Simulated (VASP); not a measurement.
Write the native input for VASP 6.6.1 that does the following.

* Task: relaxation of the atoms
* Functional: PBEsol
* Potentials or basis: VASP PAW PBE potentials, release 64 (Al, Ga_d)
* Cutoff: 520 eV
* k mesh: 3 × 3 × 1
* Occupations: fermi-dirac, width 0.05 eV
* Spin: no spin polarisation
* Dipole correction: no
* Atoms held fixed (from 0): [0, 1, 2, 3]
* Further INCAR settings: ALGO = Normal; EDIFF = 1e-07; IBRION = 2; EDIFFG = -0.08; NSW = 45

The structure of Al12Ga lies in POSCAR:

```
Al12Ga
1.0
    5.7275650000      0.0000000000      0.0000000000
    2.8637820000      4.9602170000      0.0000000000
    0.0000000000      0.0000000000     17.6765370000
Al Ga
12 1
Selective dynamics
Direct
    0.1666667000      0.1666667000      0.0565722000  F F F
    0.6666667000      0.1666667000      0.0565722000  F F F
    0.1666667000      0.6666667000      0.0565722000  F F F
    0.6666667000      0.6666667000      0.0565722000  F F F
   -0.1666667000      0.3333333000      0.1888531000  T T T
    0.3333333000      0.3333333000      0.1888531000  T T T
   -0.1666667000      0.8333333000      0.1888531000  T T T
    0.3333333000      0.8333333000      0.1888531000  T T T
    0.0000000000      0.0000000000      0.3211340000  T T T
    0.5000000000      0.0000000000      0.3211340000  T T T
    0.0000000000      0.5000000000      0.3211340000  T T T
    0.5000000000      0.5000000000      0.3211340000  T T T
    0.1496429000      0.1651015000      0.4308840000  T T T
```

One way to write it, as run:

INCAR

```
PREC     = Accurate       # precision mode
ENCUT    = 520            # plane-wave cutoff, eV
EDIFF    = 1E-7           # SCF threshold, eV
ISMEAR   = -1             # smearing method
SIGMA    = 0.05           # smearing width, eV
LREAL    = False          # projectors in reciprocal space
LASPH    = True           # aspherical terms in the spheres
NELM     = 80             # most SCF steps
ALGO     = Normal         # electronic algorithm
ISIF     = 2              # what is computed and relaxed
LWAVE    = False          # write WAVECAR
LCHARG   = False          # write CHGCAR
GGA      = PS             # functional
IBRION   = 2              # ionic algorithm
NSW      = 45             # ionic steps
EDIFFG   = -0.08          # ionic threshold
```

KPOINTS

```
regular mesh
0
Gamma
  3 3 1
```

Potentials or basis: VASP PAW PBE potentials, release 64 (Al, Ga_d).

The run is started by

```sh
$ cat potpaw_PBE.64/Al/POTCAR potpaw_PBE.64/Ga_d/POTCAR > POTCAR
$ mpirun -np 1 vasp_std > vasp.out
```

It gave:

```yaml
Energy_gained_by_relaxing: 9.0 meV/atom
Ionic_steps: 6
Band_gap_on_the_k_mesh: zero (an odd number of electrons rules out a gap without spin polarisation)
```

Caveat: the k points lie up to 0.42 Å⁻¹ apart, too coarse for converged energies and pressures of a metal; there is no dipole correction, which matters where the two faces differ.

Run time: 12 min on 1 thread of Intel(R) Xeon(R) Processor (Emerald Rapids), on a shared host, peak memory 0.73 GiB.
